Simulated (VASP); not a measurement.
A run of VASP 6.6.1 is set up as follows.

File INCAR:

```
  PREC = Accurate
  ENCUT = 600
  EDIFF = 1E-8
  ISMEAR = 0
  SIGMA = 0.01
  LREAL = False
  LASPH = True
  NELM = 80
  ALGO = Normal
  ISIF = 3
  LWAVE = False
  LCHARG = True
  IBRION = 6
  NFREE = 2
  POTIM = 0.015
  NSW = 1
```

The input KPOINTS:

```
regular mesh
0
Gamma
  12 12 12
```

File POSCAR:

```
SiC
1.0
    0.0000000000      2.0789217357      2.0789217357
    2.0789217357      0.0000000000      2.0789217357
    2.0789217357      2.0789217357      0.0000000000
Si C
1 1
Direct
    0.0000000000      0.0000000000      0.0000000000
    0.7500000000      0.7500000000      0.7500000000
```

Potentials or basis: VASP PAW LDA potentials, release 64 (Si, C).

Launch:

```console
$ cat potpaw_LDA.64/Si/POTCAR potpaw_LDA.64/C/POTCAR > POTCAR
$ mpirun -np 1 vasp_std > vasp.out
```

Problem. What does it give for the elastic constants C11, C12, C44?

Solution. 526, 269, 298 GPa.

Problem. What does it give for the Voigt bulk modulus?

Solution. 355 GPa.

Problem. Estimate the highest phonon frequency at Γ, LO-TO splitting left out.

Solution. 914 cm⁻¹.

Phonon frequencies in cm⁻¹ (negative: imaginary):
| q point | frequencies |
| --- | --- |
| (0.000, 0.000, 0.000) | 0 0 0 914 914 914 |

Pressure term: the cell is under a pressure of 35.3 GPa, the mean of the first three numbers on the first "in kB" line of OUTCAR. By the convention of its IBRION = 6 tables, VASP leaves the pressure out of the nine constants of the upper-left block (C11, C12, …, C33). The slopes of stress against strain, which give the moduli and decide stability, include it. So 35.3 GPa was added to those nine, and the others, such as C44, are unchanged. That makes C11 526 GPa in place of 491, and the Voigt bulk modulus 355 GPa in place of 319.

Caveat: the cell is under stress, which shifts elastic constants.

Cost: the LDA elastic-constant run behind this (2 atoms in its input) took 5.2 min on one MPI rank of AMD EPYC 9R45 (Zen 5). The host was shared, so the time is rough.
